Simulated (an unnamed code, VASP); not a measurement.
**RbBr in VASP and in the unnamed code**

The input POSCAR:

```
RbBr
1.0
    0.0000000000      3.5982209037      3.5982209037
    3.5982209037      0.0000000000      3.5982209037
    3.5982209037      3.5982209037      0.0000000000
Rb Br
1 1
Direct
    0.0000000000      0.0000000000      0.0000000000
    0.5000000000      0.5000000000      0.5000000000
```

The input INCAR.step1:

```
SYSTEM = RbBr
PREC = Accurate
ENCUT = 520
EDIFF = 1E-5
ISMEAR = 0
SIGMA = 0.01
LREAL = .False.
LASPH = .True.
NELM = 80
ALGO = Normal
ISIF = 2
LWAVE = .True.
LCHARG = .False.
GGA = PE
NBANDS = 15
```

Contents of INCAR.step2:

```
SYSTEM = RbBr
PREC = Accurate
ENCUT = 520
EDIFF = 1E-6
ISMEAR = 0
SIGMA = 0.01
LREAL = .False.
LASPH = .True.
NELM = 80
ALGO = Normal
ISIF = 2
LWAVE = .False.
LCHARG = .False.
GGA = PE
LHFCALC = .True.
HFSCREEN = 0.2079
PRECFOCK = Normal
ISTART = 1
NBANDS = 15
```

The input KPOINTS:

```
regular mesh
0
Gamma
  4 4 4
  0 0 0
```

Input for the unnamed code:

```yaml
crystal:
  lattice:
    - [0.0, 3.5982209037, 3.5982209037]
    - [3.5982209037, 0.0, 3.5982209037]
    - [3.5982209037, 3.5982209037, 0.0]
  atoms:
    - { symbol: Rb, position: [0.0, 0.0, 0.0] }
    - { symbol: Br, position: [0.5, 0.5, 0.5] }
kpoints:
  mp_grid: { grid: [4, 4, 4] }
  band_path:
    path:
      - [0.0, 0.0, 0.0]
      - [0.5, 0.0, 0.5]
      - [0.625, 0.25, 0.625]
      - [0.375, 0.375, 0.75]
      - [0.5, 0.5, 0.5]
      - [0.5, 0.25, 0.75]
    npoints: 1
hamiltonian:
  xc: hse06
scf:
  occupations: { method: fixed }
  n_extra_bands: 4
output:
  forces: true
  stress: true
  eigenvalues: true
```

Change from the starting cell: hydrostatic strain +4.0%.

Alike in both runs: task single point; functional HSE06; k mesh 4 × 4 × 4; no spin polarisation.

```csv
,VASP,unnamed code
version,VASP 6.6.1,unnamed code
potentials or method,"VASP PAW PBE potentials, release 64 (Rb_sv, Br)","plane waves, PAW"
plane-wave cutoff (eV),520,420
occupations,"gaussian, width 0.01 eV",fixed
valence electrons in the cell,16,16
```

```tsv
	VASP	unnamed code	unnamed code less VASP
gap on the k mesh at the Fermi level (eV)	5.15	5.15	-0.001
pressure (GPa)	-0.9	-0.9	+0.01
```

The unnamed code's warnings: stress exchange threshold loose, stress scf threshold loose.
